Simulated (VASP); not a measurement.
Runs of VASP 6.6.1 on Be2Au. The structure is that of space group P6/mmm (No. 191), or close to it. The cells are those of the table. 

```csv
task,cell,k mesh,smearing,gap on the mesh (eV),pressure (GPa),relaxed volume (Å³/atom)
single point,"a = 3.859, b = 3.859, c = 2.690 Å, angles 90.0, 90.0, 120.0°, 3 atoms",6 × 6 × 6,gaussian 0.1 eV,none,-0.2,-
single point,"a = 3.871, b = 3.871, c = 2.676 Å, angles 90.0, 90.0, 120.0°, 3 atoms",12 × 12 × 18,fermi-dirac 0.1 eV,none,-0.1,-
relaxation of cell and atoms,"relaxed from a = 3.859, b = 3.859, c = 2.690 Å, angles 90.0, 90.0, 120.0°, 3 atoms",12 × 12 × 18,gaussian 0.1 eV,none,-0.1,11.57
relaxation of cell and atoms,"relaxed from a = 3.626, b = 3.626, c = 2.863 Å, angles 90.0, 90.0, 120.0°, 3 atoms",6 × 6 × 6,gaussian 0.1 eV,none,-0.4,11.60
single point,"a = 3.871, b = 3.871, c = 2.676 Å, angles 90.0, 90.0, 120.0°, 3 atoms",12 × 12 × 18,gaussian 0.1 eV,none,-0.2,-
single point,"a = 3.626, b = 3.626, c = 2.863 Å, angles 90.0, 90.0, 120.0°, 3 atoms",6 × 6 × 6,gaussian 0.1 eV,none,(a),-
```

Alike in all rows: level PBE; potentials or basis VASP PAW PBE potentials, release 64 (Be, Au); no spin polarisation; cutoff (eV) 600.

Fill in the values left out.

(a) 9.4.

Caveats: some runs use coarse meshes; spin-orbit coupling is left out, which moves the levels of the heavy elements.

A k mesh can miss the band edges, and the runs leave out spin-orbit coupling on Au.

A gap of «none» marks levels without a gap at the run's occupations.

Wall times with 3 atoms in the input: PBE single point (4 runs), 20 s to 2 min each; PBE cell relaxation (2 runs), 74 s to 3 min each. They ran on one MPI rank of Intel Xeon 8259CL. Launch command: `mpirun -np 1 vasp_std > vasp.out`. Each time covers all that its run computed. The hosts were shared with other jobs.
